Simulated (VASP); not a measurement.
# AlNi3 (Pm-3m) in VASP: relaxation of cell and atoms with PBE

Aim: the relaxation of cell and atoms of AlNi3 with PBE.

All numbers are computed with VASP 6.6.1; they aren't measurements. Logs are shortened: lines on timing, memory, paths and dates and some standing lists are left out, and cuts for length are marked.

### Step 1. The cell of the first run

The structure is cubic, space group Pm-3m (No. 221). The conventional cell has a = 3.554 Å, b = 3.554 Å, c = 3.554 Å, α = 90.00°, β = 90.00°, γ = 90.00°. Al (site symmetry m-3m) has 12 Ni at 2.51 Å within 3.3 Å. Within 3.3 Å of Ni (site symmetry 4/mmm) lie 4 Al at 2.51 Å and 8 Ni at 2.51 Å.

### Step 2. Relaxation of cell and atoms, PBE, collinear spin, ferromagnetic start

Input file INCAR:

```
PREC = Accurate
ENCUT = 600
EDIFF = 1E-6
ISMEAR = 0
SIGMA = 0.1
LREAL = False
LASPH = True
NELM = 150
ALGO = Normal
ISIF = 3
LWAVE = False
LCHARG = False
ISPIN = 2
MAGMOM = 0 0.3 0.3 0.3
LORBIT = 11
LMAXMIX = 4
GGA = PE
IBRION = 2
NSW = 80
EDIFFG = -0.01
```

Input file KPOINTS:

```
Automatic mesh
0
Gamma
  12 12 12
```

Input file POSCAR:

```
AlNi3
1.0
    3.5542910026      0.0000000000      0.0000000000
    0.0000000000      3.5542910026      0.0000000000
    0.0000000000      0.0000000000      3.5542910026
Al Ni
1 3
Direct
    0.0000000000      0.0000000000      0.0000000000
    0.0000000000      0.5000000000      0.5000000000
    0.5000000000      0.0000000000      0.5000000000
    0.5000000000      0.5000000000      0.0000000000
```

Potentials or basis: VASP PAW PBE potentials, release 64 (Al, Ni).

Launch:

```sh
cat potpaw_PBE.64/Al/POTCAR potpaw_PBE.64/Ni/POTCAR > POTCAR
mpirun -np 1 vasp_std > vasp.out
```

OUTCAR:

```text
PREC = Accurate
   ENCUT = 600
   EDIFF = 1E-6
   ISMEAR = 0
   LREAL = False
   LASPH = True
   NELM = 150
   ISIF = 3
   ISPIN = 2
   LORBIT = 11
   GGA = PE
   IBRION = 2
   NSW = 80
   EDIFFG = -0.01

 ion  position               nearest neighbor table
   1  0.000  0.000  0.000-   2 2.51   3 2.51   4 2.51   2 2.51   3 2.51   2 2.51   4 2.51   2 2.51
                             3 2.51   4 2.51   3 2.51   4 2.51
   2  0.000  0.500  0.500-   1 2.51   3 2.51   4 2.51   1 2.51   4 2.51   1 2.51   3 2.51   1 2.51
                             3 2.51   4 2.51   4 2.51   3 2.51
   3  0.500  0.000  0.500-   1 2.51   2 2.51   4 2.51   1 2.51   4 2.51   2 2.51   4 2.51   4 2.51
                             1 2.51   2 2.51   1 2.51   2 2.51
   4  0.500  0.500  0.000-   1 2.51   2 2.51   3 2.51   2 2.51   3 2.51   1 2.51   3 2.51   3 2.51
                             1 2.51   2 2.51   2 2.51   1 2.51

  LATTYP: Found a simple cubic cell.
 ALAT       =     3.5542910026

  Lattice vectors:

 A1 = (   3.5542910026,   0.0000000000,   0.0000000000)
 A2 = (   0.0000000000,   3.5542910026,   0.0000000000)
 A3 = (   0.0000000000,   0.0000000000,   3.5542910026)

Analysis of symmetry for initial positions (statically):
=====================================================================
 Subroutine PRICEL returns:
 Original cell was already a primitive cell.

 Routine SETGRP: Setting up the symmetry group for a
 simple cubic supercell.

 Subroutine GETGRP returns: Found 48 space group operations
 (whereof 48 operations were pure point group operations)
 out of a pool of 48 trial point group operations.

The static configuration has the point symmetry O_h .

Analysis of symmetry for dynamics (positions and initial velocities):
=====================================================================
 Subroutine PRICEL returns:
 Original cell was already a primitive cell.

 Routine SETGRP: Setting up the symmetry group for a
 simple cubic supercell.

 Subroutine GETGRP returns: Found 48 space group operations
 (whereof 48 operations were pure point group operations)
 out of a pool of 48 trial point group operations.

The dynamic configuration has the point symmetry O_h .

Analysis of structural, dynamic, and magnetic symmetry:
=====================================================================
 Subroutine PRICEL returns:
 Original cell was already a primitive cell.

 Routine SETGRP: Setting up the symmetry group for a
 simple cubic supercell.

 Subroutine GETGRP returns: Found 48 space group operations
 (whereof 48 operations were pure point group operations)
 out of a pool of 48 trial point group operations.

The overall configuration has the point symmetry O_h .

 Subroutine INISYM returns: Found 48 space group operations
 (whereof 48 operations are pure point group operations),
 and found     1 'primitive' translations

----------------------------------------------------------------------------------------

                                     Primitive cell

  volume of cell :      44.9013

  direct lattice vectors                    reciprocal lattice vectors
     3.554291003  0.000000000  0.000000000     0.281350064  0.000000000  0.000000000
     0.000000000  3.554291003  0.000000000     0.000000000  0.281350064  0.000000000
     0.000000000  0.000000000  3.554291003     0.000000000  0.000000000  0.281350064

  length of vectors
     3.554291003  3.554291003  3.554291003     0.281350064  0.281350064  0.281350064

  position of ions in fractional coordinates (direct lattice)
     0.000000000  0.000000000  0.000000000
     0.000000000  0.500000000  0.500000000
     0.500000000  0.000000000  0.500000000
     0.500000000  0.500000000  0.000000000

  ion indices of the primitive-cell ions
   primitive index   ion index
                 1           1
                 2           2
                 3           3
                 4           4

----------------------------------------------------------------------------------------

 KPOINTS: Automatic mesh

Automatic generation of k-mesh.
 Grid dimensions read from file:
 generate k-points for:   12   12   12

 Generating k-lattice:

  Cartesian coordinates                     Fractional coordinates (reciprocal lattice)
     0.023445839  0.000000000  0.000000000     0.083333333  0.000000000  0.000000000
     0.000000000  0.023445839  0.000000000     0.000000000  0.083333333  0.000000000
     0.000000000  0.000000000  0.023445839     0.000000000  0.000000000  0.083333333

  Length of vectors
     0.023445839  0.023445839  0.023445839

  Shift w.r.t. Gamma in fractional coordinates (k-lattice)
     0.000000000  0.000000000  0.000000000

 Subroutine IBZKPT returns following result:
 ===========================================

 Found     84 irreducible k-points:

 Following reciprocal coordinates:
            Coordinates               Weight
  0.000000  0.000000  0.000000      1.000000
  0.083333  0.000000  0.000000      6.000000
  0.166667  0.000000  0.000000      6.000000
  0.250000  0.000000  0.000000      6.000000
  0.333333  0.000000  0.000000      6.000000
  0.416667  0.000000  0.000000      6.000000
[... 16 lines left out ...]
  0.333333  0.333333  0.000000     12.000000
  0.416667  0.333333  0.000000     24.000000
 [... further k-points ...]
   k-points           NKPTS =     84   k-points in BZ     NKDIM =     84   number of bands    NBANDS=     20
   number of dos      NEDOS =    301   number of ions     NIONS =      4
   total plane-waves  NPLWV =  21952
   dimension x,y,z NGX =    28 NGY =   28 NGZ =   28
   dimension x,y,z NGXF=    56 NGYF=   56 NGZF=   56
   ions per type =               1   3
   NGX,Y,Z   is equivalent  to a cutoff of  13.10, 13.10, 13.10 a.u.
   NGXF,Y,Z  is equivalent  to a cutoff of  26.19, 26.19, 26.19 a.u.
 SYSTEM =  unknown system
   PREC   = accura    normal or accurate (medium, high low for compatibility)
   ISTART =      0    job   : 0-new  1-cont  2-samecut
   ICHARG =      2    charge: 1-file 2-atom 10-const
   ISPIN  =      2    spin polarized calculation?
   LNONCOLLINEAR =      F non collinear calculations
   LSORBIT =      F    spin-orbit coupling
   LASPH  =      T    aspherical Exc in radial PAW
   ENCUT  =  600.0 eV  44.10 Ry    6.64 a.u.   7.10  7.10  7.10*2*pi/ulx,y,z
   NELM   =    150;   NELMIN=  2; NELMDL= -5     # of ELM steps
   EDIFF  = 0.1E-05   stopping-criterion for ELM
   LREAL  =      F    real-space projection
   EDIFFG = -.1E-01   stopping-criterion for IOM
   NSW    =     80    number of steps for IOM
   IBRION =      2    ionic relax: 0-MD 1-quasi-New 2-CG
   NFREE  =      1    steps in history (QN), initial steepest desc. (CG)
   ISIF   =      3    stress and relaxation
   ISYM   =      2    0-nonsym 1-usesym 2-fastsym
   POTIM  = 0.5000    time-step for ionic-motion
   TEBEG  =    0.0;   TEEND  =   0.0 temperature during run
   PSTRESS=    0.0 pullay stress
   NELECT =      33.0000    total number of electrons
   NUPDOWN=      -1.0000    fix difference up-down
   EMIN   =  10.00;   EMAX   =-10.00  energy-range for DOS
   EFERMI =   0.00;   METHOD = LEGACY
   ISMEAR =     0;   SIGMA  =   0.10  broadening in eV -4-tet -1-fermi 0-gaus
   EFERMI_NEDOS =   21; number of points for ismear=-14 and -15
   IALGO  =     38    algorithm
   IMIX   =      4    mixing-type and parameters
     AMIX     =   0.40;   BMIX     =  1.00
     AMIX_MAG =   1.60;   BMIX_MAG =  1.00
  volume/ion in A,a.u.               =      11.23        75.75
  Fermi-wavevector in a.u.,A,eV,Ry     =   1.477383  2.791849 29.696908  2.182661
  Thomas-Fermi vector in A             =   2.591794
   LORBIT       =     11    0 simple, 1 ext, 2 COOP (PROOUT), +10 PAW based schemes
   GGA     = PE    functional components
   LHFCALC =     F    Hartree Fock is set to
   AEXX    =    0.0000 exact exchange contribution
   IVDW    =     0    specifies the selected vdW correction
   LEPSILON=     F    determine dielectric tensor
   LRPA    =     F    only Hartree local field effects (RPA)
 conjugate gradient relaxation of ions
 spin polarized calculation
 Gauss-broadening in eV      SIGMA  =   0.10
  energy-cutoff  :      600.00
  volume of cell :       44.90
 maximum number of plane-waves:      1518
   NGX = 15   NGY = 15   NGZ = 15

--------------------------------------- Ionic step        1  -------------------------------------------

 number of electron      33.0000001 magnetization       0.7026751

 Free energy of the ion-electron system (eV)
  ---------------------------------------------------
  ext. energy  EPLUGINS =         0.00000000
  ---------------------------------------------------
  free energy    TOTEN  =       -21.90192234 eV

  energy without entropy =      -21.88554935  energy(sigma->0) =      -21.89373584

------------------------ aborting loop because EDIFF is reached ----------------------------------------

  FORCE on cell =-STRESS in cart. coord.  units (eV):
  Direction    XX          YY          ZZ          XY          YZ          ZX
  --------------------------------------------------------------------------------------
  -------------------------------------------------------------------------------------
  Total        0.5531173      0.5531173      0.5531173      0.0000000     -0.0000000      0.0000000
  in kB       19.7364445     19.7364445     19.7364445      0.0000000     -0.0000000      0.0000000
  external PRESSURE =      19.7364445 kB  Pullay stress =       0.0000000 kB
[... 61 lines left out ...]
  energy  without entropy=      -21.8856353859  energy(sigma->0) =      -21.89393055

--------------------------------------- Ionic step        3  -------------------------------------------

 number of electron      33.0000019 magnetization       0.7104843

 Free energy of the ion-electron system (eV)
  ---------------------------------------------------
  ext. energy  EPLUGINS =         0.00000000
  ---------------------------------------------------
  free energy    TOTEN  =       -21.90461393 eV

  energy without entropy =      -21.88815286  energy(sigma->0) =      -21.89638340

 E-fermi :   9.4352     XC(G=0): -12.6567

 val. band max:        9.4345746271   @ k =   0.5000   0.4167   0.4167
 cond. band min:       9.4359611104   @ k =   0.3333   0.3333   0.1667
 fundamental gap:      0.0013864833
 Fermi energy:         9.4351573474

 spin component 1

 k-point     1 :       0.0000    0.0000    0.0000
  band No.  band energies     occupation
      1      -0.4838      1.00000
      2       5.1674      1.00000
      3       5.8249      1.00000
      4       5.8249      1.00000
      5       6.1678      1.00000
      6       6.1678      1.00000
[... 12 lines left out ...]
     19      10.3052      0.00000
[... 515 lines left out ...]
      6       6.7533      1.00000
[... 12 lines left out ...]
     19      11.5670      0.00000
     20      15.4037      0.00000

 [... further k-points ...]

 spin component 2

 k-point     1 :       0.0000    0.0000    0.0000
  band No.  band energies     occupation
      1      -0.5148      1.00000
      2       5.2442      1.00000
      3       5.9769      1.00000
      4       5.9769      1.00000
      5       6.4562      1.00000
      6       6.4562      1.00000
[... 12 lines left out ...]
     19      10.2683      0.00000
[... 561 lines left out ...]
  FREE ENERGIE OF THE ION-ELECTRON SYSTEM (eV)
  ---------------------------------------------------
  free  energy   TOTEN  =       -21.9046139310 eV

  energy  without entropy=      -21.8881528628  energy(sigma->0) =      -21.89638340

 reached required accuracy - stopping structural energy minimisation

 total charge

# of ion       s       p       d       tot
------------------------------------------
    1        0.408   0.390   0.000   0.798
    2        0.491   0.512   8.378   9.380
    3        0.491   0.512   8.378   9.380
    4        0.491   0.512   8.378   9.380
--------------------------------------------------
tot          1.880   1.926  25.133  28.939

 magnetization (x)

# of ion       s       p       d       tot
------------------------------------------
    1       -0.001  -0.008   0.000  -0.009
    2       -0.003  -0.010   0.268   0.254
    3       -0.003  -0.010   0.268   0.254
    4       -0.003  -0.010   0.268   0.254
--------------------------------------------------
tot         -0.010  -0.038   0.803   0.755
```

Wall time 4.8 min (1 thread of Oxide Virtual Turin-like, shared host); peak memory 0.23 GiB.

What came out:

```
Free energy                                           : -21.9046 eV
Relaxed volume                                        : 11.34 Å³/atom
Relaxed cell                                          : a = 3.566 Å, b = 3.566 Å, c = 3.566 Å, α = 90.00°, β = 90.00°, γ = 90.00°
Space group after relaxing (to 0.1 Å)                 : Pm-3m (No. 221)
Energy gained by relaxing                             : 0.7 meV/atom
Ionic steps                                           : 3
Pressure after relaxing                               : 0.1 GPa
Net moment                                            : 0.71 μB per cell
Site moments                                          : Al -0.01; Ni +0.25 μB
Valence electrons inside the program's atomic spheres : Al 0.80; Ni 9.38
```

Step by step:
| step | energy change (eV) | largest force (eV/Å) | pressure (GPa) | volume (Å³) |
| --- | --- | --- | --- | --- |
| 1 | 0.0000 | 0.0000 | 1.97 | 44.90 |
| 2 | -0.0003 | 0.0000 | -1.75 | 45.81 |
| 3 | -0.0027 | 0.0000 | 0.07 | 45.36 |

Final structure:
```yaml
crystal:
  lattice:
    - [3.56636, 0.00000, 0.00000]
    - [0.00000, 3.56636, 0.00000]
    - [0.00000, 0.00000, 3.56636]
  atoms:
    - { symbol: Al, position: [0.00000, 0.00000, 0.00000] }
    - { symbol: Ni, position: [0.00000, 0.50000, 0.50000] }
    - { symbol: Ni, position: [0.50000, 0.00000, 0.50000] }
    - { symbol: Ni, position: [0.50000, 0.50000, 0.00000] }
```

PBE usually gives volumes a little too large and moduli too small. Zero-point motion and thermal expansion aren't in these numbers.
